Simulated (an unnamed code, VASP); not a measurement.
One calculation of PtS2, two programs

```
CELL_PARAMETERS angstrom
3.54131 0.00000 0.00000
-1.77065 3.06686 0.00000
0.00000 0.00000 32.00000
ATOMIC_POSITIONS crystal
Pt 0.00000 0.00000 0.50000
S 0.33333 0.66667 0.53881
S 0.66667 0.33333 0.46119
```

Alike in both runs: functional PBE; dispersion D3(BJ); k mesh 9 × 9 × 1; occupations gaussian, width 0.02 eV; no spin polarisation.

The unnamed code relaxed the structure, and its values are those at the end. VASP's run is a single point on that final structure, the one shown.

|  | VASP | unnamed code |
| --- | --- | --- |
| version | VASP 6.6.1 | unnamed code |
| potentials or method | VASP PAW PBE potentials, release 64 (Pt, S), cutoff 400 eV | scalar-relativistic, plane waves, PAW |
| valence electrons in the cell | 22 | 30 |

```csv
,VASP,unnamed code,unnamed code less VASP
gap on the k mesh at the Fermi level (eV),1.84,1.84,-0.003
least direct gap on the mesh (eV),1.92,1.92,-0.004
rms of the force components (eV/Å),0.019,0.000,-0.0186
```

VASP's potentials hold 22 valence electrons a cell and the unnamed code's 30, so a difference there can come from the potentials and not from the codes.

Spin-orbit coupling is off throughout.

Time and hardware:

- unnamed code: 11 s of wall time on 1 thread of an Arm Neoverse V2, started by `dft run input.yaml --threads 1 --pin off --max-ram 3072MiB --backend cpu --events-out ev --progress --plain --runs-dir out`.

Each run was timed once on a shared host, so it is rough. The unnamed code's time covers its whole relaxation, of 2 steps. The unnamed code was a development build. These times show the scale of the cost.
